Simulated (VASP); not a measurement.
Write the native input for VASP 6.6.1 that does the following.

| Item | Value |
| --- | --- |
| Task | single point |
| Functional | PBEsol |
| Potentials or basis | VASP PAW PBE potentials, release 64 (K_sv) |
| Cutoff | 500 eV |
| k mesh | 6 × 6 × 2 |
| Occupations | fermi-dirac, width 0.1 eV |
| Spin | no spin polarisation |
| Dipole correction | no |
| Further INCAR settings | ALGO = Normal; EDIFF = 1e-06; NBANDS = 26 |

The structure of K lies in POSCAR:

```
K
1.0
    4.8311837486      0.0000000000      0.0000000000
   -2.4155918743      4.1839278766      0.0000000000
    0.0000000000      0.0000000000     15.9057931256
K
4
Direct
    0.0000000000      0.0000000000      0.0000000000
    0.3333333333      0.6666666667      0.7500000000
    0.0000000000      0.0000000000      0.5000000000
    0.6666666667      0.3333333333      0.2500000000
```

This isn't the form of K at room conditions, which is bcc.

These files were run (other wordings do the same):

INCAR

```
SYSTEM = K
PREC = Accurate
ENCUT = 500
EDIFF = 1E-6
ISMEAR = -1
SIGMA = 0.1
LREAL = .False.
LASPH = .True.
NELM = 120
ALGO = Normal
ISIF = 2
LWAVE = .False.
LCHARG = .False.
GGA = PS
NBANDS = 26
GGA_COMPAT = .False.
```

KPOINTS

```
Automatic mesh
0
Gamma
  6 6 2
  0 0 0
```

Potentials or basis: VASP PAW PBE potentials, release 64 (K_sv).

Launch:

```bash
$ cat potpaw_PBE.64/K_sv/POTCAR > POTCAR
$ mpirun -np 1 vasp_std > vasp.out
```

Results of the run:

```
Pressure               : -0.4 GPa
Band gap on the k mesh : zero (bands 18 and 19 overlap by 2.27 eV)
```

Caveat: the PAW data sets were made with another functional, which shifts forces and pressure a little.

Run time: 97 s on 1 thread of Intel Xeon 8481C (shared host), peak memory 0.42 GiB.
